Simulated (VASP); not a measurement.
# SiC: single point with PBE

The system is SiC, a sheet with vacuum.

```
CELL_PARAMETERS angstrom
3.09658 0.00000 0.00000
-1.54829 2.68171 0.00000
0.00000 0.00000 23.80000
ATOMIC_POSITIONS crystal
Si 0.33333 0.66667 0.29412
C 0.66667 0.33333 0.29412
```

| Quantity | Value |
| --- | --- |
| Program | VASP 6.6.1 |
| Task | single point |
| Functional | PBE |
| Potentials or basis | VASP PAW PBE potentials, release 64 (Si, C) |
| Cutoff | 520 eV |
| k mesh | 12 × 12 × 1 |
| Occupations | gaussian, width 0.03 eV |
| Spin | no spin polarisation |

```yaml
Band_gap_on_the_k_mesh: 2.54 eV (least direct gap 2.55 eV)
```

Levels at points of the mesh, in eV from the valence-band top:
| k point | band 1 | band 2 | band 3 | band 4 | band 5 | band 6 | band 7 | band 8 |
| --- | --- | --- | --- | --- | --- | --- | --- | --- |
| (0.00, 0.00, 0.00) | -13.68 | -3.76 | -1.33 | -1.33 | 3.06 | 4.72 | 5.03 | 5.59 |
| (0.50, 0.00, 0.00) | -10.74 | -7.88 | -2.85 | -0.70 | 2.54 | 3.84 | 8.01 | 9.13 |

Run time: 43 s on 1 thread of Intel(R) Xeon(R) Platinum 8488C (Sapphire Rapids), with other jobs on the host, peak memory 0.3 GiB.
